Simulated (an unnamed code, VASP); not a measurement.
AlRu: VASP beside the unnamed code

File INCAR:

```
SYSTEM = AlRu
ALGO = Normal ; DIPOL = 0.5 0.5 0.350
EDIFF = 1E-6 ; ENCUT = 400
GGA = PE ; GGA_COMPAT = .FALSE.
IDIPOL = 3 ; ISIF = 2
ISMEAR = 1 ; LASPH = .TRUE.
LCHARG = .FALSE. ; LDIPOL = .TRUE.
LREAL = .FALSE. ; LWAVE = .FALSE.
NBANDS = 63 ; NELM = 120
NELMDL = -8 ; PREC = Accurate
SIGMA = 0.1
```

Contents of KPOINTS:

```
k-points
0
G
  12 8 1
  0 0 0
```

The input POSCAR:

```
AlRu
1.0
    3.0037825000      0.0000000000      0.0000000000
    0.0000000000      4.2479899698      0.0000000000
    0.0000000000      0.0000000000     32.3100208462
Ru Al
6 6
Direct
    0.0000000000      0.0000000000      0.1857009015
    0.0000000000      0.5000000000      0.2511404922
    0.0000000000      0.0000000000      0.3163111242
    0.0000000000      0.5000000000      0.3815317033
    0.0000000000      0.0000000000      0.4485085321
    0.0000000000      0.5000000000      0.5166713013
    0.5000000000      0.5000000000      0.1857009015
    0.5000000000      0.0000000000      0.2508652094
    0.5000000000      0.5000000000      0.3162356660
    0.5000000000      0.0000000000      0.3826669946
    0.5000000000      0.5000000000      0.4470737247
    0.5000000000      1.0000000000      0.5123879632
```

Input for the unnamed code:

```yaml
crystal:
  lattice:
    - [3.0037825, 0.0, 0.0]
    - [0.0, 4.2479899698, 0.0]
    - [0.0, 0.0, 32.3100208462]
  atoms:
    - { symbol: Ru, position: [0.0, 0.0, 0.1857009015] }
    - { symbol: Al, position: [0.5, 0.5, 0.1857009015] }
    - { symbol: Ru, position: [0.0, 0.5, 0.2511404922] }
    - { symbol: Al, position: [0.5, 0.0, 0.2508652094] }
    - { symbol: Ru, position: [0.0, 0.0, 0.3163111242] }
    - { symbol: Al, position: [0.5, 0.5, 0.316235666] }
    - { symbol: Ru, position: [0.0, 0.5, 0.3815317033] }
    - { symbol: Al, position: [0.5, 0.0, 0.3826669946] }
    - { symbol: Ru, position: [0.0, 0.0, 0.4485085321] }
    - { symbol: Al, position: [0.5, 0.5, 0.4470737247] }
    - { symbol: Ru, position: [0.0, 0.5, 0.5166713013] }
    - { symbol: Al, position: [0.5, 1.0, 0.5123879632] }
basis:
  ecutwfc: 420
kpoints:
  mp_grid: { grid: [12, 8, 1] }
hamiltonian:
  xc: pbe
  pseudopotentials: { kind: paw, paw: { folder: soft_1 } }
scf:
  occupations: { method: methfessel_paxton, width: 0.1 }
  n_extra_bands: 14
  max_iter: 160
output:
  forces: true
  eigenvalues: true
efield:
  axis: 3
  dipole_correction: true
```

Alike in both runs: task single point; functional PBE; k mesh 12 × 8 × 1; occupations methfessel-paxton of order 1, width 0.1 eV; no spin polarisation.

|  | VASP | unnamed code |
| --- | --- | --- |
| version | VASP 6.6.1 | unnamed code |
| potentials or method | VASP PAW PBE potentials, release 64 (Ru_pv, Al) | scalar-relativistic, plane waves, PAW |
| plane-wave cutoff (eV) | 400 | 420 |
| valence electrons in the cell | 102 | 114 |

|  | VASP | unnamed code | unnamed code less VASP |
| --- | --- | --- | --- |
| gap on the k mesh at the Fermi level (eV) | none | none | - |
| rms of the force components (eV/Å) | 0.172 | 0.172 | +0.0001 |

A gap of «none» marks a metal or a gap that the smearing closes. With one functional, cell and mesh, what is left measures potentials, basis and numerics. VASP's potentials hold 102 valence electrons a cell and the unnamed code's 114, so a difference there can come from the potentials and not from the codes.

Cost of the runs:

- unnamed code: 14 s of wall time on 1 NVIDIA H100 GPU, with 2 threads of an AMD EPYC 7R13 (Zen 3).

Each run was timed once on a host shared with other jobs, which can slow it. A time includes anything else that the run computed. The unnamed code was a development build. These times show the scale of the cost.
